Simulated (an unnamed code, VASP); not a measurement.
**One calculation of SrB, two programs**

```
CELL_PARAMETERS angstrom
3.51016 0.00000 0.00000
0.00000 3.51016 0.00000
0.00000 0.00000 3.51040
ATOMIC_POSITIONS crystal
Sr 0.50000 0.50000 0.50000
B 0.00000 0.00000 0.00000
```

Change from the starting cell: species swapped into the SnO type (P4/nmm, No. 129).

Alike in both runs: functional PBE; k mesh 6 × 6 × 6; occupations gaussian, width 0.1 eV; no spin polarisation.

The unnamed code relaxed the structure, and its values are those at the end. VASP's run is a single point on that final structure, the one shown.

|  | VASP | unnamed code |
| --- | --- | --- |
| version | VASP 6.6.1 | unnamed code |
| potentials or method | VASP PAW PBE potentials, release 64 (Sr_sv, B) | scalar-relativistic, plane waves, PAW |
| plane-wave cutoff (eV) | 520 | 420 |
| valence electrons in the cell | 13 | 13 |

The unnamed code gave:

```
gap on the k mesh at the Fermi level (eV) : none
pressure (GPa)                            : 0.0
```

Question: Which values does VASP return?

Answer: gap on the k mesh at the Fermi level (eV): none; pressure (GPa): 0.2.

A gap of «none» marks a metal or a gap that the smearing closes. With one functional, cell and mesh, what is left measures potentials, basis and numerics.

Cost of the runs:

|  | unnamed code | VASP |
| --- | --- | --- |
| wall time | 9 s | not given |
| run on | 1 thread | 1 core |
| processor | Arm Neoverse N1 | Intel Xeon 6975P-C (Granite Rapids) |
| launch command | `dft run input.yaml --threads 1 --pin off --max-ram 2560MiB --backend cpu --events-out ev --progress --plain --runs-dir out` | `mpirun -np 1 vasp_std > vasp.out` |

Each time is that of a single run on a shared host, so it is rough. The unnamed code's time covers its whole relaxation, of 4 steps. The unnamed code was a development build.
